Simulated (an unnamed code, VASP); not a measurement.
## Ge in VASP and in the unnamed code

```
Ge
1.0
     4.00473    0.00000    0.00000
    -2.00237    3.46820    0.00000
     0.00000    0.00000   13.14701
Ge
8
Cartesian
  0.0000 0.0000 5.3486
  0.0000 0.0000 7.7984
  0.0000 0.0000 11.9221
  0.0000 0.0000 1.2249
  0.0000 2.3121 4.5240
  2.0024 1.1561 8.6230
  2.0024 1.1561 11.0975
  0.0000 2.3121 2.0495
```

Alike in both runs: functional PBEsol; k mesh 12 × 12 × 4; occupations fermi-dirac, width 0.15 eV; no spin polarisation.

The unnamed code relaxed the structure, and its values are those at the end. VASP's run is a single point on that final structure, the one shown.

|  | VASP | unnamed code |
| --- | --- | --- |
| version | VASP 6.6.1 | unnamed code |
| potentials or method | VASP PAW PBE potentials, release 64 (Ge_d) | scalar-relativistic, plane waves, PAW |
| plane-wave cutoff (eV) | 520 | 420 |
| valence electrons in the cell | 112 | 112 |

|  | VASP | unnamed code | unnamed code less VASP |
| --- | --- | --- | --- |
| gap on the k mesh at the Fermi level (eV) | none | none | - |
| pressure (GPa) | -0.1 | 0.0 | +0.09 |

VASP's potentials were made for PBE, not for PBEsol, and the unnamed code warns of the same on its side. A gap of «none» marks a metal or a gap that the smearing closes. The functional is the same, so the differences come from potentials, cutoffs and numerics.

Time and hardware:

- unnamed code: 14 s of wall time on 8 threads of an Intel Xeon 6975P-C (Granite Rapids), started by `dft run input.yaml --threads 8 --pin off --max-ram 24576MiB --backend cpu --events-out ev --progress --plain --runs-dir out`.

Each run was timed once on a host shared with other jobs, which can slow it. The unnamed code's time covers its whole relaxation, of 4 steps. The unnamed code was a development build.
